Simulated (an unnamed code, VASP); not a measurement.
**TiCo: VASP beside the unnamed code**

```
Ti Co
1.0
     3.00664    0.00000    0.00000
     0.00000    3.00664    0.00000
     0.00000    0.00000    6.05523
Ti Co
2 2
Direct
  0.00000 0.50000 0.65022
  0.50000 0.00000 0.34978
  0.00000 0.50000 0.11186
  0.50000 0.00000 0.88814
```

Alike in both runs: functional r2SCAN; k mesh 14 × 14 × 8; occupations gaussian, width 0.1 eV; collinear spin.

The unnamed code relaxed the structure, and its values are those at the end. VASP's run is a single point on that final structure, the one shown.

|  | VASP | unnamed code |
| --- | --- | --- |
| version | VASP 6.6.1 | unnamed code |
| potentials or method | VASP PAW PBE potentials, release 64 (Ti_sv, Co) | scalar-relativistic, plane waves, PAW |
| plane-wave cutoff (eV) | 660 | 500 |
| valence electrons in the cell | 42 | 58 |

VASP gave:

| Item | Value |
| --- | --- |
| gap on the k mesh at the Fermi level (eV) | none |
| pressure (GPa) | 0.3 |
| rms of the force components (eV/Å) | 0.009 |
| net moment per atom (μB) | 0.62 |
| size of the moment on the site where the two differ most (μB) | 1.66 |

Question: Estimate the unnamed code's values.

Answer: gap on the k mesh at the Fermi level (eV): none; pressure (GPa): 0.0; rms of the force components (eV/Å): 0.000; net moment per atom (μB): 0.62; size of the moment on the site where the two differ most (μB): 1.71.

VASP's potentials were made for PBE, not for r2SCAN. Site moments also hang on the region over which each program counts them. A gap of «none» marks a metal or a gap that the smearing closes. VASP's potentials hold 42 valence electrons a cell and the unnamed code's 58, so a difference there can come from the potentials and not from the codes.

Time and hardware:

- unnamed code: 9.6 min of wall time on 1 thread of an Arm Neoverse V1, started by `dft run input.yaml --threads 1 --pin off --max-ram 2560MiB --backend cpu --events-out ev --progress --plain --runs-dir out`.

Each time is that of a single run on a host shared with other jobs, which can slow it. The unnamed code's time covers its whole relaxation, of 4 steps. The unnamed code was a development build. These times show the scale of the cost.
